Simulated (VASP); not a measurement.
# NbC (I4/mmm) in VASP: a series of runs

The runs below take NbC through single point, with PBEsol.

All numbers are computed with VASP 6.6.1; they aren't measurements. Logs are shortened: lines on timing, memory, paths and dates and some standing lists are left out, and cuts for length are marked.

## (1) The cell of the first run

The structure is tetragonal, space group I4/mmm (No. 139). Conventional cell: a = 3.160 Å, b = 3.160 Å, c = 4.581 Å, α = 90.00°, β = 90.00°, γ = 90.00°. Within 3.0 Å of Nb (site symmetry 4/mmm) lie 6 C at 2.23 to 2.29 Å. Within 3.0 Å of C (site symmetry 4/mmm) lie 6 Nb at 2.23 to 2.29 Å.

## (2) Single point, PBEsol

Input file INCAR:

```
SYSTEM = NbC
PREC = Accurate
ENCUT = 600
EDIFF = 1E-6
ISMEAR = 1
SIGMA = 0.15
LREAL = .False.
LASPH = .True.
NELM = 120
ALGO = Normal
ISIF = 2
LWAVE = .False.
LCHARG = .True.
GGA = PS
LELF = .True.
LVHAR = .True.
NBANDS = 16
GGA_COMPAT = .False.
```

Input file KPOINTS:

```
Automatic mesh
0
Gamma
  13 13 13
  0 0 0
```

Input file POSCAR:

```
NbC
1.0
    0.0000000000      2.2345500000      2.2904137500
    2.2345500000      0.0000000000      2.2904137500
    2.2345500000      2.2345500000      0.0000000000
Nb C
1 1
Direct
    0.0000000000      0.0000000000      0.0000000000
    0.5000000000      0.5000000000      0.5000000000
```

Potentials or basis: VASP PAW PBE potentials, release 64 (Nb_sv, C).

Started as:

```bash
$ cat potpaw_PBE.64/Nb_sv/POTCAR potpaw_PBE.64/C/POTCAR > POTCAR
$ mpirun -np 1 vasp_std > vasp.out
```

OUTCAR:

```text
SYSTEM = NbC
   PREC = Accurate
   ENCUT = 600
   EDIFF = 1E-6
   ISMEAR = 1
   LREAL = .False.
   LASPH = .True.
   NELM = 120
   ISIF = 2
   GGA = PS

 ion  position               nearest neighbor table
   1  0.000  0.000  0.000-   2 2.23   2 2.23   2 2.23   2 2.23   2 2.29   2 2.29
   2  0.500  0.500  0.500-   1 2.23   1 2.23   1 2.23   1 2.23   1 2.29   1 2.29

  LATTYP: Found a body centered tetragonal cell.
 ALAT       =     3.1601309158
 C/A-ratio  =     1.4495689014

  Lattice vectors:

 A1 = (  -2.2345500000,   0.0000000000,   2.2904137500)
 A2 = (   2.2345500000,   0.0000000000,   2.2904137500)
 A3 = (   0.0000000000,   2.2345500000,  -2.2904137500)

Analysis of symmetry for initial positions (statically):
=====================================================================
 Subroutine PRICEL returns:
 Original cell was already a primitive cell.

 Routine SETGRP: Setting up the symmetry group for a
 body centered tetragonal supercell.

 Subroutine GETGRP returns: Found 16 space group operations
 (whereof 16 operations were pure point group operations)
 out of a pool of 16 trial point group operations.

The static configuration has the point symmetry D_4h.

Analysis of symmetry for dynamics (positions and initial velocities):
=====================================================================
 Subroutine PRICEL returns:
 Original cell was already a primitive cell.

 Routine SETGRP: Setting up the symmetry group for a
 body centered tetragonal supercell.

 Subroutine GETGRP returns: Found 16 space group operations
 (whereof 16 operations were pure point group operations)
 out of a pool of 16 trial point group operations.

The dynamic configuration has the point symmetry D_4h.

 Subroutine INISYM returns: Found 16 space group operations
 (whereof 16 operations are pure point group operations),
 and found     1 'primitive' translations

----------------------------------------------------------------------------------------

                                     Primitive cell

  volume of cell :      22.8731

  direct lattice vectors                    reciprocal lattice vectors
     0.000000000  2.234550000  2.290413750    -0.223758699  0.223758699  0.218301169
     2.234550000  0.000000000  2.290413750     0.223758699 -0.223758699  0.218301169
     2.234550000  2.234550000  0.000000000     0.223758699  0.223758699 -0.218301169

  length of vectors
     3.199876380  3.199876380  3.160130916     0.384436355  0.384436355  0.384436355

  position of ions in fractional coordinates (direct lattice)
     0.000000000  0.000000000  0.000000000
     0.500000000  0.500000000  0.500000000

  ion indices of the primitive-cell ions
   primitive index   ion index
                 1           1
                 2           2

----------------------------------------------------------------------------------------

 KPOINTS: Automatic mesh

Automatic generation of k-mesh.
 Grid dimensions read from file:
 generate k-points for:   13   13   13

 Generating k-lattice:

  Cartesian coordinates                     Fractional coordinates (reciprocal lattice)
    -0.017212208  0.017212208  0.016792398     0.076923077  0.000000000  0.000000000
     0.017212208 -0.017212208  0.016792398     0.000000000  0.076923077  0.000000000
     0.017212208  0.017212208 -0.016792398    -0.000000000 -0.000000000  0.076923077

  Length of vectors
     0.029572027  0.029572027  0.029572027

  Shift w.r.t. Gamma in fractional coordinates (k-lattice)
     0.000000000  0.000000000  0.000000000

 Subroutine IBZKPT returns following result:
 ===========================================

 Found    196 irreducible k-points:

 Following reciprocal coordinates:
            Coordinates               Weight
  0.000000  0.000000  0.000000      1.000000
  0.076923  0.000000  0.000000      8.000000
  0.153846  0.000000  0.000000      8.000000
  0.230769  0.000000  0.000000      8.000000
  0.307692  0.000000  0.000000      8.000000
  0.384615  0.000000  0.000000      8.000000
[... 16 lines left out ...]
  0.384615  0.153846  0.000000      8.000000
  0.461538  0.153846  0.000000      8.000000
 [... further k-points ...]
   k-points           NKPTS =    196   k-points in BZ     NKDIM =    196   number of bands    NBANDS=     16
   number of dos      NEDOS =    301   number of ions     NIONS =      2
   total plane-waves  NPLWV =  21952
   dimension x,y,z NGX =    28 NGY =   28 NGZ =   28
   dimension x,y,z NGXF=    56 NGYF=   56 NGZF=   56
   ions per type =               1   1
   NGX,Y,Z   is equivalent  to a cutoff of  14.55, 14.55, 14.73 a.u.
   NGXF,Y,Z  is equivalent  to a cutoff of  29.09, 29.09, 29.46 a.u.
 SYSTEM =  NbC
   PREC   = accura    normal or accurate (medium, high low for compatibility)
   ISTART =      0    job   : 0-new  1-cont  2-samecut
   ICHARG =      2    charge: 1-file 2-atom 10-const
   ISPIN  =      1    spin polarized calculation?
   LNONCOLLINEAR =      F non collinear calculations
   LSORBIT =      F    spin-orbit coupling
   LASPH  =      T    aspherical Exc in radial PAW
   ENCUT  =  600.0 eV  44.10 Ry    6.64 a.u.   6.39  6.39  6.31*2*pi/ulx,y,z
   NELM   =    120;   NELMIN=  2; NELMDL= -5     # of ELM steps
   EDIFF  = 0.1E-05   stopping-criterion for ELM
   LREAL  =      F    real-space projection
   EDIFFG = 0.1E-04   stopping-criterion for IOM
   NSW    =      0    number of steps for IOM
   IBRION =     -1    ionic relax: 0-MD 1-quasi-New 2-CG
   NFREE  =      0    steps in history (QN), initial steepest desc. (CG)
   ISIF   =      2    stress and relaxation
   ISYM   =      2    0-nonsym 1-usesym 2-fastsym
   POTIM  = 0.5000    time-step for ionic-motion
   TEBEG  =    0.0;   TEEND  =   0.0 temperature during run
   PSTRESS=    0.0 pullay stress
   NELECT =      17.0000    total number of electrons
   NUPDOWN=      -1.0000    fix difference up-down
   EMIN   =  10.00;   EMAX   =-10.00  energy-range for DOS
   EFERMI =   0.00;   METHOD = LEGACY
   ISMEAR =     1;   SIGMA  =   0.15  broadening in eV -4-tet -1-fermi 0-gaus
   EFERMI_NEDOS =   21; number of points for ismear=-14 and -15
   IALGO  =     38    algorithm
   IMIX   =      4    mixing-type and parameters
     AMIX     =   0.40;   BMIX     =  1.00
     AMIX_MAG =   1.60;   BMIX_MAG =  1.00
  volume/ion in A,a.u.               =      11.44        77.18
  Fermi-wavevector in a.u.,A,eV,Ry     =   1.482916  2.802304 29.919739  2.199039
  Thomas-Fermi vector in A             =   2.596642
   LORBIT       =      0    0 simple, 1 ext, 2 COOP (PROOUT), +10 PAW based schemes
   GGA     = PS    functional components
   LHFCALC =     F    Hartree Fock is set to
   AEXX    =    0.0000 exact exchange contribution
   IVDW    =     0    specifies the selected vdW correction
   LEPSILON=     F    determine dielectric tensor
   LRPA    =     F    only Hartree local field effects (RPA)
 non-spin polarized calculation
 Methfessel and Paxton  Order N= 1 SIGMA  =   0.15
  energy-cutoff  :      600.00
  volume of cell :       22.87
 maximum number of plane-waves:       783
 NGX is ok and might be reduce to    28
   NGX = 13   NGY = 13   NGZ = 13

 number of electron      17.0000000 magnetization

 Free energy of the ion-electron system (eV)
  ---------------------------------------------------
  ext. energy  EPLUGINS =         0.00000000
  ---------------------------------------------------
  free energy    TOTEN  =       -21.81369584 eV

  energy without entropy =      -21.81306241  energy(sigma->0) =      -21.81348470

 E-fermi :  12.0767     XC(G=0): -13.0955

 val. band max:       12.0512320907   @ k =  -0.2308   0.1538   0.0769
 cond. band min:      12.0798570544   @ k =  -0.2308   0.0769   0.0000
 fundamental gap:      0.0286249637
 Fermi energy:        12.0766764169

 k-point     1 :       0.0000    0.0000    0.0000
  band No.  band energies     occupation
      1     -43.5720      2.00000
      2     -19.3360      2.00000
      3     -19.3206      2.00000
      4     -19.3206      2.00000
      5      -1.1924      2.00000
      6      10.6445      2.00000
[... 8 lines left out ...]
     15      22.0185      0.00000
     16      33.7499      0.00000

 k-point     2 :       0.0769    0.0000    0.0000
  band No.  band energies     occupation
      1     -43.5665      2.00000
      2     -19.3742      2.00000
      3     -19.3353      2.00000
      4     -19.3242      2.00000
      5      -1.0463      2.00000
      6      10.1721      2.00000
[... 8 lines left out ...]
     15      22.3699      0.00000
     16      32.6574      0.00000

 k-point     3 :       0.1538    0.0000    0.0000
  band No.  band energies     occupation
      1     -43.5512      2.00000
      2     -19.5030      2.00000
      3     -19.3511      2.00000
      4     -19.3342      2.00000
      5      -0.6275      2.00000
      6       9.0449      2.00000
[... 8 lines left out ...]
     15      23.2673      0.00000
     16      30.8280      0.00000

 k-point     4 :       0.2308    0.0000    0.0000
  band No.  band energies     occupation
      1     -43.5295      2.00000
      2     -19.6814      2.00000
      3     -19.3720      2.00000
      4     -19.3482      2.00000
      5       0.0113      2.00000
      6       7.8161      2.00000
[... 8 lines left out ...]
     15      24.2527      0.00000
     16      29.3900      0.00000

 k-point     5 :       0.3077    0.0000    0.0000
  band No.  band energies     occupation
      1     -43.5064      2.00000
      2     -19.8655      2.00000
      3     -19.3939      2.00000
      4     -19.3629      2.00000
      5       0.7937      2.00000
      6       6.6268      2.00000
[... 8 lines left out ...]
     15      25.1188      0.00000
     16      27.3229      0.00000

 k-point     6 :       0.3846    0.0000    0.0000
  band No.  band energies     occupation
      1     -43.4872      2.00000
      2     -20.0143      2.00000
      3     -19.4119      2.00000
      4     -19.3751      2.00000
      5       1.6195      2.00000
      6       5.5603      2.00000
[... 8 lines left out ...]
     15      25.4958      0.00000
     16      25.7709      0.00000

 k-point     7 :       0.4615    0.0000    0.0000
  band No.  band energies     occupation
      1     -43.4763      2.00000
      2     -20.0968      2.00000
      3     -19.4220      2.00000
      4     -19.3820      2.00000
      5       2.2857      2.00000
      6       4.7853      2.00000
[... 8 lines left out ...]
     15      24.4098      0.00000
     16      24.7139      0.00000

 k-point     8 :       0.0769    0.0769    0.0000
  band No.  band energies     occupation
      1     -43.5650      2.00000
      2     -19.3792      2.00000
      3     -19.3349      2.00000
      4     -19.3349      2.00000
      5      -1.0149      2.00000
      6       9.9310      2.00000
[... 8 lines left out ...]
     15      22.4707      0.00000
     16      32.4949      0.00000

 k-point     9 :       0.1538    0.0769    0.0000
  band No.  band energies     occupation
      1     -43.5534      2.00000
      2     -19.4676      2.00000
      3     -19.3512      2.00000
      4     -19.3488      2.00000
      5      -0.7103      2.00000
      6       8.8801      2.00000
[... 8 lines left out ...]
     15      23.1876      0.00000
     16      30.8452      0.00000
[... 172 lines left out ...]
 k-point    19 :      -0.0769    0.0769    0.0000
  band No.  band energies     occupation
      1     -43.5573      2.00000
      2     -19.4382      2.00000
      3     -19.3661      2.00000
      4     -19.3215      2.00000
      5      -0.7992      2.00000
      6       9.5363      2.00000
[... 8 lines left out ...]
     15      22.9180      0.00000
     16      31.4873      0.00000

 k-point    20 :       0.1538    0.1538    0.0000
  band No.  band energies     occupation
      1     -43.5458      2.00000
      2     -19.4954      2.00000
      3     -19.3745      2.00000
      4     -19.3745      2.00000
      5      -0.5483      2.00000
      6       8.1773      2.00000
[... 8 lines left out ...]
     15      23.6955      0.00000
     16      30.5073      0.00000

 k-point    21 :       0.2308    0.1538    0.0000
  band No.  band energies     occupation
      1     -43.5301      2.00000
      2     -19.6030      2.00000
      3     -19.3987      2.00000
      4     -19.3976      2.00000
      5      -0.1721      2.00000
      6       7.4571      2.00000
[... 8 lines left out ...]
     15      24.5606      0.00000
     16      28.7658      0.00000

 k-point    22 :       0.3077    0.1538    0.0000
  band No.  band energies     occupation
      1     -43.5099      2.00000
      2     -19.7489      2.00000
      3     -19.4275      2.00000
      4     -19.4184      2.00000
      5       0.3586      2.00000
      6       6.8114      2.00000
[... 8 lines left out ...]
     15      25.1248      0.00000
     16      27.3388      0.00000

 k-point    23 :       0.3846    0.1538    0.0000
  band No.  band energies     occupation
      1     -43.4897      2.00000
      2     -19.8908      2.00000
      3     -19.4654      2.00000
      4     -19.4290      2.00000
      5       0.9626      2.00000
      6       6.2153      2.00000
[... 8 lines left out ...]
     15      25.2160      0.00000
     16      26.6863      0.00000

 k-point    24 :       0.4615    0.1538    0.0000
  band No.  band energies     occupation
      1     -43.4742      2.00000
      2     -19.9962      2.00000
      3     -19.5038      2.00000
      4     -19.4281      2.00000
      5       1.5363      2.00000
      6       5.6591      2.00000
[... 8 lines left out ...]
     15      25.0831      0.00000
     16      25.9171      0.00000

 [... further k-points ...]
[... 5 lines left out ...]
  --------------------------------------------------------------------------------------
  -------------------------------------------------------------------------------------
  Total       -1.0132514     -1.0132514     -2.8188890      0.0000000     -0.0000000      0.0000000
  in kB      -70.9747221    -70.9747221   -197.4533287      0.0000000     -0.0000000      0.0000000
  external PRESSURE =    -113.1342576 kB  Pullay stress =       0.0000000 kB

 VOLUME and BASIS-vectors are now :
 -----------------------------------------------------------------------------
  energy-cutoff  :      600.00
  volume of cell :       22.87
      direct lattice vectors                 reciprocal lattice vectors
     0.000000000  2.234550000  2.290413750    -0.223758699  0.223758699  0.218301169
     2.234550000  0.000000000  2.290413750     0.223758699 -0.223758699  0.218301169
     2.234550000  2.234550000  0.000000000     0.223758699  0.223758699 -0.218301169

 POSITION                                       TOTAL-FORCE (eV/Angst)
 -----------------------------------------------------------------------------------
      0.00000      0.00000      0.00000         0.000000     -0.000000     -0.000000
      2.23455      2.23455      2.29041        -0.000000      0.000000      0.000000
 -----------------------------------------------------------------------------------
    total drift:                               -0.000000      0.000000      0.000000

  FREE ENERGIE OF THE ION-ELECTRON SYSTEM (eV)
  ---------------------------------------------------
  free  energy   TOTEN  =       -21.8136958374 eV

  energy  without entropy=      -21.8130624104  energy(sigma->0) =      -21.81348470
```

Run time: 2.5 min. Hardware: 1 thread of Intel Xeon 8259CL, shared host; peak memory 0.23 GiB.

Results:

```
Free energy            : -21.8137 eV
Pressure               : -11.3 GPa
Band gap on the k mesh : zero (an odd number of electrons rules out a gap without spin polarisation)
```

Caveat: the stress differs along the axes, from -20 to -7 GPa; the PAW data sets were made with another functional, which shifts forces and pressure a little.

## (3) Single point, PBEsol

This run uses another cell than the first one, of 11.72 Å³/atom.

INCAR: that of step 2 with these lines changed.

```diff
@@ -12,6 +12,4 @@
 LWAVE = .False.
-LCHARG = .True.
+LCHARG = .False.
 GGA = PS
-LELF = .True.
-LVHAR = .True.
 NBANDS = 16
```

Input file KPOINTS:

```
regular mesh
0
Gamma
  13 13 13
  0 0 0
```

Input file POSCAR:

```
NbC
1.0
    0.0000000000      2.2345500000      2.3462775000
    2.2345500000      0.0000000000      2.3462775000
    2.2345500000      2.2345500000      0.0000000000
Nb C
1 1
Direct
    0.0000000000      0.0000000000      0.0000000000
    0.5000000000      0.5000000000      0.5000000000
```

Potentials or basis: VASP PAW PBE potentials, release 64 (Nb_sv, C).

Started as:

```bash
$ cat potpaw_PBE.64/Nb_sv/POTCAR potpaw_PBE.64/C/POTCAR > POTCAR
$ mpirun -np 1 vasp_std > vasp.out
```

Run time: 2.8 min. Hardware: 1 thread of Intel Xeon 8259CL, shared host; peak memory 0.23 GiB.

It converged, with:

| Item | Value |
| --- | --- |
| Free energy | -21.7256 eV |
| Pressure | -16.4 GPa |
| Band gap on the k mesh | zero (an odd number of electrons rules out a gap without spin polarisation) |

Stress tensor (GPa, compression positive):
```
 -9.36   0.00   0.00
  0.00  -9.36   0.00
  0.00   0.00 -30.45
```

Levels at points of the mesh, in eV from the Fermi level:
```
           k point  band 5  band 6  band 7  band 8  band 9  band 10  band 11  band 12  band 13  band 14
(0.00, 0.00, 0.00)  -13.17   -1.57   -1.07   -1.07   -0.31    -0.10    -0.10    -0.03     0.56     7.18
```

Caveat: the stress differs along the axes, from -30 to -9 GPa; the PAW data sets were made with another functional, which shifts forces and pressure a little.

The gap in the log of VASP goes by the Fermi energy; the results here count the filled bands.